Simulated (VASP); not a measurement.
# Nb2Te5 (I4/mmm) in VASP: single point with PBE

Aim: the single point of Nb2Te5 with PBE.

Everything below comes from runs of VASP 6.6.1. Logs are shortened: lines on timing, memory, paths and dates and some standing lists are left out, and cuts for length are marked.

### Step 1. The cell of the first run

Symmetry: I4/mmm, No. 139, tetragonal system. The conventional cell has a = 9.788 Å, b = 9.788 Å, c = 5.451 Å, α = 90.00°, β = 90.00°, γ = 90.00°. Nb (site symmetry -4m2) has 4 Te at 2.72 Å and 2 Nb at 2.73 Å within 3.6 Å. Within 3.8 Å of Te (site symmetry m2m) lie 2 Nb at 2.72 Å and 4 Te at 3.59 to 3.72 Å. Te (site symmetry 4/mmm) has 8 Te at 3.72 Å and 8 Nb at 5.08 Å within 5.1 Å.

The cell was generated, and may not be a known phase.

### Step 2. Single point, PBE

Contents of INCAR:

```
SYSTEM = Nb2Te5
PREC = Accurate
ENCUT = 500
EDIFF = 1E-6
ISMEAR = 0
SIGMA = 0.2
LREAL = .FALSE.
LASPH = .TRUE.
NELM = 120
ALGO = Normal
ISIF = 2
LWAVE = .FALSE.
LCHARG = .FALSE.
GGA = PE
NBANDS = 37
GGA_COMPAT = .FALSE.
```

Contents of KPOINTS:

```
regular mesh
0
G
  3 3 3
  0 0 0
```

Contents of POSCAR:

```
Nb2Te5
1.0
   -4.8939478929      4.8939478929      2.7257388067
    4.8939478929     -4.8939478929      2.7257388067
    4.8939478929      4.8939478929     -2.7257388067
Nb Te
2 5
Direct
    0.7500000000      0.2500000000      0.5000000000
    0.2500000000      0.7500000000      0.5000000000
    0.0000000000      0.2590240226      0.2590240226
    0.0000000000      0.7409759774      0.7409759774
    0.7409759774      0.0000000000      0.7409759774
    0.2590240226      0.0000000000      0.2590240226
    0.5000000000      0.5000000000      0.0000000000
```

Potentials or basis: VASP PAW PBE potentials, release 64 (Nb_sv, Te).

On the command line:

```sh
> cat potpaw_PBE.64/Nb_sv/POTCAR potpaw_PBE.64/Te/POTCAR > POTCAR
> mpirun -np 1 vasp_std > vasp.out
```

OUTCAR:

```text
SYSTEM = Nb2Te5
   PREC = Accurate
   ENCUT = 500
   EDIFF = 1E-6
   ISMEAR = 0
   LREAL = .FALSE.
   LASPH = .TRUE.
   NELM = 120
   ISIF = 2
   GGA = PE

 ion  position               nearest neighbor table
   1  0.750  0.250  0.500-   4 2.72   6 2.72   5 2.72   3 2.72   2 2.73   2 2.73
   2  0.250  0.750  0.500-   3 2.72   5 2.72   4 2.72   6 2.72   1 2.73   1 2.73
   3  0.000  0.259  0.259-   2 2.72   1 2.72   6 3.59   5 3.59
   4  0.000  0.741  0.741-   1 2.72   2 2.72   6 3.59   5 3.59
   5  0.741  0.000  0.741-   2 2.72   1 2.72   3 3.59   4 3.59
   6  0.259  0.000  0.259-   1 2.72   2 2.72   3 3.59   4 3.59
   7  0.500  0.500  0.000-

  LATTYP: Found a body centered tetragonal cell.
 ALAT       =     9.7878957858
 C/A-ratio  =     0.5569611419

  Lattice vectors:

 A1 = (  -4.8939478929,   4.8939478929,   2.7257388067)
 A2 = (   4.8939478929,  -4.8939478929,   2.7257388067)
 A3 = (   4.8939478929,   4.8939478929,  -2.7257388067)

Analysis of symmetry for initial positions (statically):
=====================================================================
 Subroutine PRICEL returns:
 Original cell was already a primitive cell.

 Routine SETGRP: Setting up the symmetry group for a
 body centered tetragonal supercell.

 Subroutine GETGRP returns: Found 16 space group operations
 (whereof 16 operations were pure point group operations)
 out of a pool of 16 trial point group operations.

The static configuration has the point symmetry D_4h.

Analysis of symmetry for dynamics (positions and initial velocities):
=====================================================================
 Subroutine PRICEL returns:
 Original cell was already a primitive cell.

 Routine SETGRP: Setting up the symmetry group for a
 body centered tetragonal supercell.

 Subroutine GETGRP returns: Found 16 space group operations
 (whereof 16 operations were pure point group operations)
 out of a pool of 16 trial point group operations.

The dynamic configuration has the point symmetry D_4h.

 Subroutine INISYM returns: Found 16 space group operations
 (whereof 16 operations are pure point group operations),
 and found     1 'primitive' translations

----------------------------------------------------------------------------------------

                                     Primitive cell

  volume of cell :     261.1337

  direct lattice vectors                    reciprocal lattice vectors
    -4.893947893  4.893947893  2.725738807     0.000000000  0.102167005  0.183436505
     4.893947893 -4.893947893  2.725738807     0.102167005  0.000000000  0.183436505
     4.893947893  4.893947893 -2.725738807     0.102167005  0.102167005  0.000000000

  length of vectors
     7.438488018  7.438488018  7.438488018     0.209969160  0.209969160  0.144485964

  position of ions in fractional coordinates (direct lattice)
     0.750000000  0.250000000  0.500000000
     0.250000000  0.750000000  0.500000000
     0.000000000  0.259024023  0.259024023
     0.000000000  0.740975977  0.740975977
     0.740975977  0.000000000  0.740975977
     0.259024023  0.000000000  0.259024023
     0.500000000  0.500000000  0.000000000

  ion indices of the primitive-cell ions
   primitive index   ion index
                 1           1
                 2           2
                 3           3
                 4           4
                 5           5
                 6           6
                 7           7

----------------------------------------------------------------------------------------

 KPOINTS: regular mesh

Automatic generation of k-mesh.
 Grid dimensions read from file:
 generate k-points for:    3    3    3

 Generating k-lattice:

  Cartesian coordinates                     Fractional coordinates (reciprocal lattice)
     0.000000000  0.034055668  0.061145502     0.333333333  0.000000000 -0.000000000
     0.034055668  0.000000000  0.061145502     0.000000000  0.333333333 -0.000000000
     0.034055668  0.034055668  0.000000000     0.000000000  0.000000000  0.333333333

  Length of vectors
     0.069989720  0.069989720  0.048161988

  Shift w.r.t. Gamma in fractional coordinates (k-lattice)
     0.000000000  0.000000000  0.000000000

 Subroutine IBZKPT returns following result:
 ===========================================

 Found      6 irreducible k-points:

 Following reciprocal coordinates:
            Coordinates               Weight
  0.000000  0.000000  0.000000      1.000000
  0.333333 -0.000000  0.000000      8.000000
  0.333333  0.333333  0.000000      8.000000
 -0.333333  0.333333  0.000000      4.000000
 -0.333333  0.333333  0.333333      4.000000
 -0.333333 -0.333333  0.333333      2.000000
   k-points           NKPTS =      6   k-points in BZ     NKDIM =      6   number of bands    NBANDS=     37
   number of dos      NEDOS =    301   number of ions     NIONS =      7
   total plane-waves  NPLWV = 157464
   dimension x,y,z NGX =    54 NGY =   54 NGZ =   54
   dimension x,y,z NGXF=   108 NGYF=  108 NGZF=  108
   ions per type =               2   5
   NGX,Y,Z   is equivalent  to a cutoff of  12.07, 12.07, 12.07 a.u.
   NGXF,Y,Z  is equivalent  to a cutoff of  24.14, 24.14, 24.14 a.u.
 SYSTEM =  Nb2Te5
   PREC   = accura    normal or accurate (medium, high low for compatibility)
   ISTART =      0    job   : 0-new  1-cont  2-samecut
   ICHARG =      2    charge: 1-file 2-atom 10-const
   ISPIN  =      1    spin polarized calculation?
   LNONCOLLINEAR =      F non collinear calculations
   LSORBIT =      F    spin-orbit coupling
   LASPH  =      T    aspherical Exc in radial PAW
   ENCUT  =  500.0 eV  36.75 Ry    6.06 a.u.  13.56 13.56 13.56*2*pi/ulx,y,z
   NELM   =    120;   NELMIN=  2; NELMDL= -5     # of ELM steps
   EDIFF  = 0.1E-05   stopping-criterion for ELM
   LREAL  =      F    real-space projection
   EDIFFG = 0.1E-04   stopping-criterion for IOM
   NSW    =      0    number of steps for IOM
   IBRION =     -1    ionic relax: 0-MD 1-quasi-New 2-CG
   NFREE  =      0    steps in history (QN), initial steepest desc. (CG)
   ISIF   =      2    stress and relaxation
   ISYM   =      2    0-nonsym 1-usesym 2-fastsym
   POTIM  = 0.5000    time-step for ionic-motion
   TEBEG  =    0.0;   TEEND  =   0.0 temperature during run
   PSTRESS=    0.0 pullay stress
   NELECT =      56.0000    total number of electrons
   NUPDOWN=      -1.0000    fix difference up-down
   EMIN   =  10.00;   EMAX   =-10.00  energy-range for DOS
   EFERMI =   0.00;   METHOD = LEGACY
   ISMEAR =     0;   SIGMA  =   0.20  broadening in eV -4-tet -1-fermi 0-gaus
   EFERMI_NEDOS =   21; number of points for ismear=-14 and -15
   IALGO  =     38    algorithm
   IMIX   =      4    mixing-type and parameters
     AMIX     =   0.40;   BMIX     =  1.00
     AMIX_MAG =   1.60;   BMIX_MAG =  1.00
  volume/ion in A,a.u.               =      37.30       251.75
  Fermi-wavevector in a.u.,A,eV,Ry     =   0.979903  1.851749 13.064456  0.960210
  Thomas-Fermi vector in A             =   2.110792
   LORBIT       =      0    0 simple, 1 ext, 2 COOP (PROOUT), +10 PAW based schemes
   GGA     = PE    functional components
   LHFCALC =     F    Hartree Fock is set to
   AEXX    =    0.0000 exact exchange contribution
   IVDW    =     0    specifies the selected vdW correction
   LEPSILON=     F    determine dielectric tensor
   LRPA    =     F    only Hartree local field effects (RPA)
 non-spin polarized calculation
 Gauss-broadening in eV      SIGMA  =   0.20
  energy-cutoff  :      500.00
  volume of cell :      261.13
 maximum number of plane-waves:      6654
 NGX is ok and might be reduce to    54

 number of electron      55.9999999 magnetization

 Free energy of the ion-electron system (eV)
  ---------------------------------------------------
  ext. energy  EPLUGINS =         0.00000000
  ---------------------------------------------------
  free energy    TOTEN  =       -34.74637792 eV

  energy without entropy =      -34.59782030  energy(sigma->0) =      -34.67209911

 E-fermi :   4.0707     XC(G=0):  -8.4425

 val. band max:        3.9578167215   @ k =   0.3333   0.3333   0.0000
 cond. band min:       4.1011599546   @ k =   0.3333  -0.0000   0.0000
 fundamental gap:      0.1433432331
 Fermi energy:         4.0706708887

 k-point     1 :       0.0000    0.0000    0.0000
  band No.  band energies     occupation
      1     -51.1135      2.00000
      2     -50.9366      2.00000
      3     -27.7319      2.00000
      4     -27.2789      2.00000
      5     -27.2789      2.00000
      6     -27.0956      2.00000
[... 29 lines left out ...]
     36       6.8127      0.00000
     37       7.4147      0.00000

 k-point     2 :       0.3333   -0.0000    0.0000
  band No.  band energies     occupation
      1     -51.0700      2.00000
      2     -50.9815      2.00000
      3     -27.4082      2.00000
      4     -27.2350      2.00000
      5     -27.2350      2.00000
      6     -27.1409      2.00000
[... 29 lines left out ...]
     36       6.8437      0.00000
     37       7.0588      0.00000

 k-point     3 :       0.3333    0.3333    0.0000
  band No.  band energies     occupation
      1     -51.0700      2.00000
      2     -50.9815      2.00000
      3     -27.4082      2.00000
      4     -27.2350      2.00000
      5     -27.2350      2.00000
      6     -27.1409      2.00000
[... 29 lines left out ...]
     36       7.1748      0.00000
     37       7.2279      0.00000

 k-point     4 :      -0.3333    0.3333    0.0000
  band No.  band energies     occupation
      1     -51.1135      2.00000
      2     -50.9366      2.00000
      3     -27.7319      2.00000
      4     -27.2789      2.00000
      5     -27.2789      2.00000
      6     -27.0956      2.00000
[... 29 lines left out ...]
     36       6.8629      0.00000
     37       6.9710      0.00000

 k-point     5 :      -0.3333    0.3333    0.3333
  band No.  band energies     occupation
      1     -51.1135      2.00000
      2     -50.9366      2.00000
      3     -27.7319      2.00000
      4     -27.2789      2.00000
      5     -27.2789      2.00000
      6     -27.0956      2.00000
[... 29 lines left out ...]
     36       6.8609      0.00000
     37       6.9791      0.00000

 k-point     6 :      -0.3333   -0.3333    0.3333
  band No.  band energies     occupation
      1     -51.0700      2.00000
      2     -50.9815      2.00000
      3     -27.4082      2.00000
      4     -27.2350      2.00000
      5     -27.2350      2.00000
      6     -27.1409      2.00000
[... 29 lines left out ...]
     36       6.7624      0.00000
     37       7.1357      0.00000

------------------------ aborting loop because EDIFF is reached ----------------------------------------

  FORCE on cell =-STRESS in cart. coord.  units (eV):
  Direction    XX          YY          ZZ          XY          YZ          ZX
  --------------------------------------------------------------------------------------
  -------------------------------------------------------------------------------------
  Total        0.4849775      0.4849775      0.6988954      0.0000000      0.0000000      0.0000000
  in kB        2.9755636      2.9755636      4.2880500      0.0000000      0.0000000      0.0000000
  external PRESSURE =       3.4130590 kB  Pullay stress =       0.0000000 kB

 VOLUME and BASIS-vectors are now :
 -----------------------------------------------------------------------------
  energy-cutoff  :      500.00
  volume of cell :      261.13
      direct lattice vectors                 reciprocal lattice vectors
    -4.893947893  4.893947893  2.725738807     0.000000000  0.102167005  0.183436505
     4.893947893 -4.893947893  2.725738807     0.102167005  0.000000000  0.183436505
     4.893947893  4.893947893 -2.725738807     0.102167005  0.102167005  0.000000000

 POSITION                                       TOTAL-FORCE (eV/Angst)
 -----------------------------------------------------------------------------------
      0.00000      4.89395      1.36287         0.000000      0.000000      0.000000
      4.89395      0.00000      1.36287         0.000000     -0.000000      0.000000
      2.53530      0.00000      0.00000         0.044349     -0.000000     -0.000000
      7.25260      0.00000      0.00000        -0.044349      0.000000     -0.000000
      0.00000      7.25260      0.00000         0.000000     -0.044349     -0.000000
      0.00000      2.53530      0.00000        -0.000000      0.044349     -0.000000
      0.00000      0.00000      2.72574        -0.000000      0.000000     -0.000000
 -----------------------------------------------------------------------------------
    total drift:                               -0.000000     -0.000000      0.000000

  FREE ENERGIE OF THE ION-ELECTRON SYSTEM (eV)
  ---------------------------------------------------
  free  energy   TOTEN  =       -34.7463779172 eV

  energy  without entropy=      -34.5978203011  energy(sigma->0) =      -34.67209911
```

Run time: 2.3 min. Hardware: 1 thread of Intel Xeon 8481C, shared host; peak memory 0.39 GiB.

What came out:

```yaml
Free_energy: -34.7464 eV
Pressure: 0.3 GPa
Largest_force: 0.044 eV/Å
Band_gap_on_the_k_mesh: zero (bands 28 and 29 overlap by 0.35 eV)
```

Forces on the atoms (eV/Å):
```
Nb   0.000  0.000  0.000
Nb   0.000  0.000  0.000
Te   0.044  0.000  0.000
Te  -0.044  0.000  0.000
Te   0.000 -0.044  0.000
Te   0.000  0.044  0.000
Te   0.000  0.000  0.000
```

Stress tensor (GPa, compression positive):
```
0.30 0.00 0.00
0.00 0.30 0.00
0.00 0.00 0.43
```

Levels at points of the mesh, in eV from the Fermi level:
| k point | band 25 | band 26 | band 27 | band 28 | band 29 | band 30 |
| --- | --- | --- | --- | --- | --- | --- |
| (0.00, 0.00, 0.00) | -1.40 | -0.52 | -0.33 | -0.33 | 0.60 | 0.60 |

Caveat: the k points lie up to 0.44 Å⁻¹ apart; spin-orbit coupling is left out, which moves the levels of the heavy elements.

The gap in the log of VASP goes by the Fermi energy; the results here count the filled bands.